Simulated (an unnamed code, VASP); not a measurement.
One calculation of CsCl, two programs

The input INCAR:

```
SYSTEM = CsCl
PREC = Accurate
ENCUT = 500
EDIFF = 1E-6
ISMEAR = -1
SIGMA = 0.03
LREAL = .FALSE.
LASPH = .TRUE.
NELM = 120
ALGO = Normal
ISIF = 2
LWAVE = .FALSE.
LCHARG = .TRUE.
GGA = PE
LELF = .TRUE.
LVHAR = .TRUE.
NBANDS = 15
GGA_COMPAT = .FALSE.
```

File KPOINTS:

```
Automatic mesh
0
G
  6 6 6
  0 0 0
```

The input POSCAR:

```
CsCl
1.0
    4.1230000000      0.0206150000      0.0000000000
    0.0206150000      4.1230000000      0.0000000000
    0.0000000000      0.0000000000      4.1230000000
Cs Cl
1 1
Direct
    0.0000000000      0.0000000000      0.0000000000
    0.5000000000      0.5000000000      0.5000000000
```

Input for the unnamed code:

```yaml
crystal:
  lattice:
    - [4.123, 0.020615, 0.0]
    - [0.020615, 4.123, 0.0]
    - [0.0, 0.0, 4.123]
  atoms:
    - { symbol: Cs, position: [0.0, 0.0, 0.0] }
    - { symbol: Cl, position: [0.5, 0.5, 0.5] }
kpoints:
  mp_grid: { grid: [6, 6, 6] }
scf:
  occupations: { method: fermi_dirac, width: 0.03 }
hamiltonian:
  xc: pbe
  pseudopotentials: { kind: all_electron, lapw: { basis_error: 0.001 } }
output:
  forces: true
  stress: true
  eigenvalues: true
basis:
  xc_grid: 4
```

Alike in both runs: task single point; functional PBE; k mesh 6 × 6 × 6; occupations fermi-dirac, width 0.03 eV; no spin polarisation.

|  | VASP | unnamed code |
| --- | --- | --- |
| version | VASP 6.6.1 | unnamed code |
| potentials or method | VASP PAW PBE potentials, release 64 (Cs_sv, Cl), cutoff 500 eV | all-electron LAPW, scalar-relativistic |

```tsv
	VASP	unnamed code	unnamed code less VASP
gap on the k mesh at the Fermi level (eV)	5.26	5.27	+0.012
pressure (GPa)	1.0	1.0	-0.02
traceless stress, the component that is largest in VASP (GPa)	-0.08	-0.08	+0.003
```

The unnamed code ran all-electron here, and VASP with PAW potentials.

Spin-orbit coupling is off throughout.

Cost of the runs:

- unnamed code: 10 s of wall time on 1 thread of an Arm Neoverse V1, started by `dft run input.yaml --threads 1 --pin off --max-ram 2048MiB --backend cpu --events-out ev --progress --plain --runs-dir out`.

Each time is that of a single run on a host shared with other jobs, which can slow it. A run may also have computed things that aren't shown. The unnamed code was a development build.
